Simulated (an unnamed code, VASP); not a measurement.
# One calculation of CO2, two programs

```
C O
1.0
    -1.95895    1.95895    2.96865
     1.95895   -1.95895    2.96865
     1.95895    1.95895   -2.96865
C O
2 4
Cartesian
  0.0000 1.9589 1.4843
  0.0000 0.0000 0.0000
  -0.9795 1.3038 2.2265
  2.9384 0.6552 -0.7422
  0.6552 0.9795 0.7422
  1.3038 0.9795 3.7108
```

Alike in both runs: functional PBEsol; k mesh 8 × 8 × 8; occupations gaussian, width 0.02 eV; no spin polarisation.

The unnamed code relaxed the structure, and its values are those at the end. VASP's run is a single point on that final structure, the one shown.

```csv
,VASP,unnamed code
version,VASP 6.6.1,unnamed code
potentials or method,"VASP PAW PBE potentials, release 64 (C_h, O_h)","scalar-relativistic, plane waves, PAW"
plane-wave cutoff (eV),1340,420
valence electrons in the cell,32,32
```

```tsv
	VASP	unnamed code	unnamed code less VASP
gap on the k mesh at the Fermi level (eV)	7.63	7.65	+0.016
least direct gap on the mesh (eV)	8.06	8.07	+0.009
pressure (GPa)	0.0	0.0	+0.01
rms of the force components (eV/Å)	0.013	0.001	-0.0121
```

VASP's potentials were made for PBE, not for PBEsol. The functional is the same, so the differences come from potentials, cutoffs and numerics.

Cost of the runs:

- unnamed code: 24 s of wall time on 2 threads of an Intel Xeon Platinum 8259CL (Skylake/Cascade Lake), started by `dft run input.yaml --threads 2 --pin off --max-ram 5120MiB --backend cpu --events-out ev --progress --plain --runs-dir out`.

Each run was timed once on a shared host, so it is rough. The unnamed code's time covers its whole relaxation, of 8 steps. The unnamed code was a development build. These times show the scale of the cost.
